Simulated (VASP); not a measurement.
# P4C (Pm-3m) in VASP: single point with PBE

Aim: the single point of P4C with PBE.

Program: VASP 6.6.1. These are calculated values, not measurements. Logs are shortened: lines on timing, memory, paths and dates and some standing lists are left out, and cuts for length are marked.

### Step 1. The cell of the first run

It takes space group Pm-3m (No. 221, cubic). Conventional cell: a = 4.427 Å, b = 4.427 Å, c = 4.427 Å, α = 90.00°, β = 90.00°, γ = 90.00°. P (site symmetry m-3m) has 6 P at 2.21 Å within 2.9 Å. Within 2.9 Å of P (site symmetry 4/mmm) lie 2 P at 2.21 Å. C (site symmetry m-3m) has 20 P at 3.13 to 3.83 Å within 4.1 Å.

The cell was generated, and may not be a known phase.

### Step 2. Single point, PBE, collinear spin

File INCAR:

```
ALGO     = Normal         # electronic algorithm
EDIFF    = 1E-6           # SCF threshold, eV
ENCUT    = 600            # plane-wave cutoff, eV
GGA      = PE             # functional
GGA_COMPAT= False        
ISIF     = 2              # what is computed and relaxed
ISMEAR   = 0              # smearing method
ISPIN    = 2              # spin polarisation
LASPH    = True           # aspherical terms in the spheres
LCHARG   = False          # write CHGCAR
LORBIT   = 11             # projections on sites
LREAL    = False          # projectors in reciprocal space
LWAVE    = False          # write WAVECAR
MAGMOM   = 0 0 0 0 1      # initial moments
NBANDS   = 24             # bands
NELM     = 200            # most SCF steps
PREC     = Accurate       # precision mode
SIGMA    = 0.1            # smearing width, eV
```

File KPOINTS:

```
k-points
0
Gamma
  4 4 4
```

File POSCAR:

```
P4C
1.0
    4.4270762700      0.0000000000      0.0000000000
    0.0000000000      4.4270762700      0.0000000000
    0.0000000000      0.0000000000      4.4270762700
P C
4 1
Direct
    0.5000000000      0.5000000000      0.5000000000
    0.0000000000      0.5000000000      0.5000000000
    0.5000000000      0.0000000000      0.5000000000
    0.5000000000      0.5000000000      0.0000000000
    0.0000000000      0.0000000000      0.0000000000
```

Potentials or basis: VASP PAW PBE potentials, release 64 (P, C).

The run is started by

```sh
$ cat potpaw_PBE.64/P/POTCAR potpaw_PBE.64/C/POTCAR > POTCAR
$ mpirun -np 1 vasp_std > vasp.out
```

OUTCAR:

```text
EDIFF = 1E-6
   ENCUT = 600
   GGA = PE
   ISIF = 2
   ISMEAR = 0
   ISPIN = 2
   LASPH = True
   LORBIT = 11
   LREAL = False
   NELM = 200
   PREC = Accurate

 ion  position               nearest neighbor table
   1  0.500  0.500  0.500-   2 2.21   3 2.21   4 2.21   4 2.21   3 2.21   2 2.21
   2  0.000  0.500  0.500-   1 2.21   1 2.21
   3  0.500  0.000  0.500-   1 2.21   1 2.21
   4  0.500  0.500  0.000-   1 2.21   1 2.21
   5  0.000  0.000  0.000-

  LATTYP: Found a simple cubic cell.
 ALAT       =     4.4270762700

  Lattice vectors:

 A1 = (   4.4270762700,   0.0000000000,   0.0000000000)
 A2 = (   0.0000000000,   4.4270762700,   0.0000000000)
 A3 = (   0.0000000000,   0.0000000000,   4.4270762700)

Analysis of symmetry for initial positions (statically):
=====================================================================
 Subroutine PRICEL returns:
 Original cell was already a primitive cell.

 Routine SETGRP: Setting up the symmetry group for a
 simple cubic supercell.

 Subroutine GETGRP returns: Found 48 space group operations
 (whereof 48 operations were pure point group operations)
 out of a pool of 48 trial point group operations.

The static configuration has the point symmetry O_h .

Analysis of symmetry for dynamics (positions and initial velocities):
=====================================================================
 Subroutine PRICEL returns:
 Original cell was already a primitive cell.

 Routine SETGRP: Setting up the symmetry group for a
 simple cubic supercell.

 Subroutine GETGRP returns: Found 48 space group operations
 (whereof 48 operations were pure point group operations)
 out of a pool of 48 trial point group operations.

The dynamic configuration has the point symmetry O_h .

Analysis of structural, dynamic, and magnetic symmetry:
=====================================================================
 Subroutine PRICEL returns:
 Original cell was already a primitive cell.

 Routine SETGRP: Setting up the symmetry group for a
 simple cubic supercell.

 Subroutine GETGRP returns: Found 48 space group operations
 (whereof 48 operations were pure point group operations)
 out of a pool of 48 trial point group operations.

The overall configuration has the point symmetry O_h .

 Subroutine INISYM returns: Found 48 space group operations
 (whereof 48 operations are pure point group operations),
 and found     1 'primitive' translations

----------------------------------------------------------------------------------------

                                     Primitive cell

  volume of cell :      86.7663

  direct lattice vectors                    reciprocal lattice vectors
     4.427076270  0.000000000  0.000000000     0.225882713  0.000000000  0.000000000
     0.000000000  4.427076270  0.000000000     0.000000000  0.225882713  0.000000000
     0.000000000  0.000000000  4.427076270     0.000000000  0.000000000  0.225882713

  length of vectors
     4.427076270  4.427076270  4.427076270     0.225882713  0.225882713  0.225882713

  position of ions in fractional coordinates (direct lattice)
     0.500000000  0.500000000  0.500000000
     0.000000000  0.500000000  0.500000000
     0.500000000  0.000000000  0.500000000
     0.500000000  0.500000000  0.000000000
     0.000000000  0.000000000  0.000000000

  ion indices of the primitive-cell ions
   primitive index   ion index
                 1           1
                 2           2
                 3           3
                 4           4
                 5           5

----------------------------------------------------------------------------------------

 KPOINTS: k-points

Automatic generation of k-mesh.
 Grid dimensions read from file:
 generate k-points for:    4    4    4

 Generating k-lattice:

  Cartesian coordinates                     Fractional coordinates (reciprocal lattice)
     0.056470678  0.000000000  0.000000000     0.250000000  0.000000000  0.000000000
     0.000000000  0.056470678  0.000000000     0.000000000  0.250000000  0.000000000
     0.000000000  0.000000000  0.056470678     0.000000000  0.000000000  0.250000000

  Length of vectors
     0.056470678  0.056470678  0.056470678

  Shift w.r.t. Gamma in fractional coordinates (k-lattice)
     0.000000000  0.000000000  0.000000000

 Subroutine IBZKPT returns following result:
 ===========================================

 Found     10 irreducible k-points:

 Following reciprocal coordinates:
            Coordinates               Weight
  0.000000  0.000000  0.000000      1.000000
  0.250000  0.000000  0.000000      6.000000
  0.500000  0.000000  0.000000      3.000000
  0.250000  0.250000  0.000000     12.000000
  0.500000  0.250000  0.000000     12.000000
  0.500000  0.500000  0.000000      3.000000
  0.250000  0.250000  0.250000      8.000000
  0.500000  0.250000  0.250000     12.000000
  0.500000  0.500000  0.250000      6.000000
  0.500000  0.500000  0.500000      1.000000
   k-points           NKPTS =     10   k-points in BZ     NKDIM =     10   number of bands    NBANDS=     24
   number of dos      NEDOS =    301   number of ions     NIONS =      5
   total plane-waves  NPLWV =  46656
   dimension x,y,z NGX =    36 NGY =   36 NGZ =   36
   dimension x,y,z NGXF=    72 NGYF=   72 NGZF=   72
   ions per type =               4   1
   NGX,Y,Z   is equivalent  to a cutoff of  13.52, 13.52, 13.52 a.u.
   NGXF,Y,Z  is equivalent  to a cutoff of  27.04, 27.04, 27.04 a.u.
 SYSTEM =  unknown system
   PREC   = accura    normal or accurate (medium, high low for compatibility)
   ISTART =      0    job   : 0-new  1-cont  2-samecut
   ICHARG =      2    charge: 1-file 2-atom 10-const
   ISPIN  =      2    spin polarized calculation?
   LNONCOLLINEAR =      F non collinear calculations
   LSORBIT =      F    spin-orbit coupling
   LASPH  =      T    aspherical Exc in radial PAW
   ENCUT  =  600.0 eV  44.10 Ry    6.64 a.u.   8.84  8.84  8.84*2*pi/ulx,y,z
   NELM   =    200;   NELMIN=  2; NELMDL= -5     # of ELM steps
   EDIFF  = 0.1E-05   stopping-criterion for ELM
   LREAL  =      F    real-space projection
   EDIFFG = 0.1E-04   stopping-criterion for IOM
   NSW    =      0    number of steps for IOM
   IBRION =     -1    ionic relax: 0-MD 1-quasi-New 2-CG
   NFREE  =      0    steps in history (QN), initial steepest desc. (CG)
   ISIF   =      2    stress and relaxation
   ISYM   =      2    0-nonsym 1-usesym 2-fastsym
   POTIM  = 0.5000    time-step for ionic-motion
   TEBEG  =    0.0;   TEEND  =   0.0 temperature during run
   PSTRESS=    0.0 pullay stress
   NELECT =      24.0000    total number of electrons
   NUPDOWN=      -1.0000    fix difference up-down
   EMIN   =  10.00;   EMAX   =-10.00  energy-range for DOS
   EFERMI =   0.00;   METHOD = LEGACY
   ISMEAR =     0;   SIGMA  =   0.10  broadening in eV -4-tet -1-fermi 0-gaus
   EFERMI_NEDOS =   21; number of points for ismear=-14 and -15
   IALGO  =     38    algorithm
   IMIX   =      4    mixing-type and parameters
     AMIX     =   0.40;   BMIX     =  1.00
     AMIX_MAG =   1.60;   BMIX_MAG =  1.00
  volume/ion in A,a.u.               =      17.35       117.11
  Fermi-wavevector in a.u.,A,eV,Ry     =   1.066665  2.015705 15.480372  1.137775
  Thomas-Fermi vector in A             =   2.202257
   LORBIT       =     11    0 simple, 1 ext, 2 COOP (PROOUT), +10 PAW based schemes
   GGA     = PE    functional components
   LHFCALC =     F    Hartree Fock is set to
   AEXX    =    0.0000 exact exchange contribution
   IVDW    =     0    specifies the selected vdW correction
   LEPSILON=     F    determine dielectric tensor
   LRPA    =     F    only Hartree local field effects (RPA)
 spin polarized calculation
 Gauss-broadening in eV      SIGMA  =   0.10
  energy-cutoff  :      600.00
  volume of cell :       86.77
 maximum number of plane-waves:      2945
 NGX is ok and might be reduce to    36

 number of electron      24.0000002 magnetization      -0.0374094

 number of electron      24.0000002 magnetization       0.1607452

 Free energy of the ion-electron system (eV)
  ---------------------------------------------------
  ext. energy  EPLUGINS =         0.00000000
  ---------------------------------------------------
  free energy    TOTEN  =       -20.35269173 eV

  energy without entropy =      -20.33103234  energy(sigma->0) =      -20.34186203

 E-fermi :   5.8916     XC(G=0): -10.1193

 val. band max:        5.8873624442   @ k =   0.0000   0.0000   0.0000
 cond. band min:       5.9539530201   @ k =   0.5000   0.2500   0.0000
 fundamental gap:      0.0665905759
 Fermi energy:         5.8916457703

 spin component 1

 k-point     1 :       0.0000    0.0000    0.0000
  band No.  band energies     occupation
      1     -10.3962      1.00000
      2      -3.3537      1.00000
      3      -3.3537      1.00000
      4      -3.3361      1.00000
      5      -2.0759      1.00000
      6      -2.0759      1.00000
[... 16 lines left out ...]
     23      15.8436      0.00000
     24      16.5910      0.00000

 k-point     2 :       0.2500    0.0000    0.0000
  band No.  band energies     occupation
      1     -10.1362      1.00000
      2      -5.2779      1.00000
      3      -3.2924      1.00000
      4      -3.1052      1.00000
      5      -1.9229      1.00000
      6      -1.9229      1.00000
[... 16 lines left out ...]
     23      13.3095      0.00000
     24      15.5419      0.00000
[... 187 lines left out ...]
     23      14.5311      0.00000
     24      15.2523      0.00000

 k-point    10 :       0.5000    0.5000    0.5000
  band No.  band energies     occupation
      1      -8.3131      1.00000
      2      -5.7679      1.00000
      3      -5.7679      1.00000
      4      -5.7679      1.00000
      5      -3.0857      1.00000
      6       0.7670      1.00000
[... 16 lines left out ...]
     23      14.8664      0.00000
     24      14.8667      0.00000
 Fermi energy:         5.8916457703

 spin component 2

 k-point     1 :       0.0000    0.0000    0.0000
  band No.  band energies     occupation
      1     -10.3907      1.00000
      2      -3.3631      1.00000
      3      -3.3631      1.00000
      4      -3.1324      1.00000
      5      -2.0715      1.00000
      6      -2.0715      1.00000
[... 16 lines left out ...]
     23      15.8781      0.00000
     24      16.5892      0.00000

 k-point     2 :       0.2500    0.0000    0.0000
  band No.  band energies     occupation
      1     -10.1309      1.00000
      2      -5.2630      1.00000
      3      -3.3018      1.00000
      4      -2.9288      1.00000
      5      -1.9190      1.00000
      6      -1.9190      1.00000
[... 16 lines left out ...]
     23      13.3062      0.00000
     24      15.5592      0.00000
[... 187 lines left out ...]
     23      14.5264      0.00000
     24      15.2585      0.00000

 k-point    10 :       0.5000    0.5000    0.5000
  band No.  band energies     occupation
      1      -8.3029      1.00000
      2      -5.7728      1.00000
      3      -5.7728      1.00000
      4      -5.7728      1.00000
      5      -2.8475      1.00000
      6       0.7914      1.00000
[... 16 lines left out ...]
     23      14.8742      0.00000
     24      14.8960      0.00000

------------------------ aborting loop because EDIFF is reached ----------------------------------------

  FORCE on cell =-STRESS in cart. coord.  units (eV):
  Direction    XX          YY          ZZ          XY          YZ          ZX
  --------------------------------------------------------------------------------------
  -------------------------------------------------------------------------------------
  Total       -1.7849143     -1.7849143     -1.7849143      0.0000000      0.0000000      0.0000000
  in kB      -32.9592211    -32.9592211    -32.9592211      0.0000000      0.0000000      0.0000000
  external PRESSURE =     -32.9592211 kB  Pullay stress =       0.0000000 kB

 VOLUME and BASIS-vectors are now :
 -----------------------------------------------------------------------------
  energy-cutoff  :      600.00
  volume of cell :       86.77
      direct lattice vectors                 reciprocal lattice vectors
     4.427076270  0.000000000  0.000000000     0.225882713  0.000000000  0.000000000
     0.000000000  4.427076270  0.000000000     0.000000000  0.225882713  0.000000000
     0.000000000  0.000000000  4.427076270     0.000000000  0.000000000  0.225882713

 POSITION                                       TOTAL-FORCE (eV/Angst)
 -----------------------------------------------------------------------------------
      2.21354      2.21354      2.21354         0.000000      0.000000      0.000000
      0.00000      2.21354      2.21354         0.000000      0.000000      0.000000
      2.21354      0.00000      2.21354         0.000000      0.000000      0.000000
      2.21354      2.21354      0.00000         0.000000      0.000000      0.000000
      0.00000      0.00000      0.00000         0.000000      0.000000      0.000000
 -----------------------------------------------------------------------------------
    total drift:                               -0.000000      0.000000      0.000000

  FREE ENERGIE OF THE ION-ELECTRON SYSTEM (eV)
  ---------------------------------------------------
  free  energy   TOTEN  =       -20.3526917255 eV

  energy  without entropy=      -20.3310323422  energy(sigma->0) =      -20.34186203

 total charge

# of ion       s       p       d       tot
------------------------------------------
    1        1.057   1.331   0.000   2.388
    2        1.111   1.272   0.000   2.383
    3        1.111   1.272   0.000   2.383
    4        1.111   1.272   0.000   2.383
    5        1.070   0.886   0.000   1.955
--------------------------------------------------
tot          5.460   6.033   0.000  11.493

 magnetization (x)

# of ion       s       p       d       tot
------------------------------------------
    1        0.002   0.007   0.000   0.009
    2        0.002  -0.007   0.000  -0.005
    3        0.002  -0.007   0.000  -0.005
    4        0.002  -0.007   0.000  -0.005
    5        0.004   0.090   0.000   0.093
--------------------------------------------------
tot          0.011   0.076   0.000   0.088
```

It took 38 s on 1 thread of Intel Xeon (Emerald Rapids), shared host; peak memory 0.24 GiB.

Results:

| Quantity | Value |
| --- | --- |
| Free energy | -20.3527 eV |
| Pressure | -3.3 GPa |
| Net moment | 0.16 μB per cell |
| Site moments | P +0.01, -0.01 (each value once); C +0.09 μB |
| Valence electrons inside the program's atomic spheres | P 2.39, 2.38 (each value once); C 1.96 |

Levels at points of the mesh, in eV from the Fermi level:
Spin up:
```
           k point  band 9  band 10  band 11  band 12  band 13  band 14  band 15  band 16
(0.00, 0.00, 0.00)   -1.53    -1.53    -1.53     0.00     0.00     0.00     2.17     2.17
(0.50, 0.00, 0.00)   -2.79    -1.16    -0.92    -0.76     0.11     0.11     0.73     0.73
(0.50, 0.50, 0.00)   -2.28    -1.95    -1.95    -1.08    -0.79     0.10     0.10     2.38
(0.50, 0.50, 0.50)   -0.99    -0.99     0.87     0.87     0.87     1.18     1.18     1.18
```
Spin down:
```tsv
k point	band 8	band 9	band 10	band 11	band 12	band 13	band 14	band 15	band 16	band 17
(0.00, 0.00, 0.00)	-4.42	-1.42	-1.42	-1.42	-0.02	-0.02	-0.02	2.28	2.28	2.28
(0.50, 0.00, 0.00)	-2.74	-2.74	-1.18	-0.92	-0.63	0.10	0.10	0.90	0.90	1.49
(0.50, 0.50, 0.00)	-2.21	-2.21	-1.95	-1.95	-1.08	-0.59	0.14	0.14	2.37	2.61
(0.50, 0.50, 0.50)	-5.10	-1.00	-1.00	0.88	0.88	0.88	1.39	1.39	1.39	2.45
```

Caveat: the cell stands under tension.
